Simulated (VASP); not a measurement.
Here is a VASP 6.6.1 calculation.

File INCAR:

```
SYSTEM = TaRe
PREC = Accurate ; ENCUT = 560
EDIFF = 1E-6 ; ISMEAR = 0
SIGMA = 0.1 ; LREAL = .FALSE.
LASPH = .TRUE. ; NELM = 120
ALGO = Normal ; ISIF = 2
LWAVE = .FALSE. ; LCHARG = .FALSE.
GGA = PS ; NBANDS = 21
GGA_COMPAT = .FALSE.
```

File KPOINTS:

```
regular mesh
0
G
  1 1 1
  0 0 0
```

File POSCAR:

```
TaRe
1.0
    1.6177162578     -2.2604587331      0.0121056416
    1.6027355947      2.2500127636      0.0019260779
    0.0195317268     -0.0098804479      4.5114985738
Ta Re
1 1
Direct
    0.5232442549      0.5026921143      0.5361226696
    0.0488019717     -0.0087739042     -0.0223425633
```

Potentials or basis: VASP PAW PBE potentials, release 64 (Ta_sv_GW, Re_sv_GW).

Command:

```bash
$ cat potpaw_PBE.64/Ta_sv_GW/POTCAR potpaw_PBE.64/Re_sv_GW/POTCAR > POTCAR
$ mpirun -np 1 vasp_gam > vasp.out
```

(1) Predict the pressure.

(2) Estimate the largest force.

Answers

(1) 18.7 GPa.

(2) 4.096 eV/Å.

Caveat: the k points lie up to 2.40 Å⁻¹ apart, too coarse for converged energies, forces and pressures; the PAW data sets were made with another functional, which shifts forces and pressure a little.

Run time: the PBEsol single point behind this (2 atoms in its input) took 13 s on one MPI rank of Intel Xeon 6975P-C (Granite Rapids). The host was shared, so the time is rough.
